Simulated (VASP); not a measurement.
## B9H2N9: single point with LDA

The system is B9H2N9, a slab with vacuum.

```
CELL_PARAMETERS angstrom
7.53000 0.00000 0.00000
-3.76500 6.52117 0.00000
0.00000 0.00000 12.00000
ATOMIC_POSITIONS crystal
B 0.00585 0.01281 0.07268
B 0.00582 0.34612 0.07285
B 0.00585 0.67945 0.07283
B 0.33920 0.01287 0.07287
B 0.33908 0.34602 0.07306
B 0.33914 0.67944 0.07284
B 0.67249 0.01282 0.07269
B 0.67247 0.34604 0.07304
B 0.67255 0.67956 0.07288
N 0.22806 0.12391 0.07272
N 0.22807 0.45721 0.07294
N 0.22806 0.79058 0.07286
N 0.56139 0.12392 0.07272
N 0.56138 0.45725 0.07323
N 0.56138 0.79057 0.07273
N 0.89471 0.12390 0.07270
N 0.89468 0.45721 0.07291
N 0.89471 0.79056 0.07273
H 0.49060 0.31684 0.28560
H 0.43282 0.21061 0.31312
```

| Item | Value |
| --- | --- |
| Program | VASP 6.6.1 |
| Task | single point |
| Functional | LDA |
| Potentials or basis | VASP PAW LDA potentials, release 64 (B, N, H) |
| Cutoff | 520 eV |
| k mesh | 2 × 2 × 1 |
| Occupations | gaussian, width 0.02 eV |
| Spin | no spin polarisation |
| Dipole correction | no |
| Further INCAR settings | LREAL = Auto; ALGO = Normal; EDIFF = 1e-07; NBANDS = 53 |

The largest force is 0.017 eV/Å and the band gap on the k mesh is 4.52 eV, direct.

Forces on the atoms (eV/Å):
```
B   -0.003  0.003  0.005
B    0.000 -0.006  0.006
B   -0.009  0.000  0.004
B    0.000  0.002  0.001
B   -0.003  0.000 -0.016
B    0.005 -0.001  0.004
B    0.001  0.004  0.005
B    0.004 -0.002 -0.014
B    0.001 -0.003 -0.003
N   -0.001 -0.004 -0.002
N   -0.006  0.002  0.004
N    0.000  0.002  0.003
N    0.000 -0.002 -0.002
N    0.001 -0.003  0.002
N   -0.003  0.003  0.005
N    0.001  0.001 -0.001
N    0.005  0.003  0.004
N    0.005  0.003  0.004
H    0.000 -0.001 -0.014
H    0.001 -0.001  0.005
```

Levels at points of the mesh, in eV from the valence-band top:
```
           k point  band 34  band 35  band 36  band 37  band 38  band 39  band 40  band 41
(0.00, 0.00, 0.00)    -1.37    -1.37    -0.01     0.00     4.52     4.52     4.92     6.15
(0.50, 0.00, 0.00)    -1.09    -1.09    -1.08    -0.92     4.62     5.28     5.31     5.33
(0.00, 0.50, 0.00)    -1.09    -1.09    -1.08    -0.92     4.62     5.25     5.30     5.32
(0.50, 0.50, 0.00)    -1.09    -1.09    -1.08    -0.92     4.62     5.29     5.31     5.33
```

It took 2.8 min on 1 thread of Intel(R) Xeon(R) Platinum 8559C (Emerald Rapids), on a shared host, peak memory 0.49 GiB.

Caveat: the k points lie up to 0.48 Å⁻¹ apart.
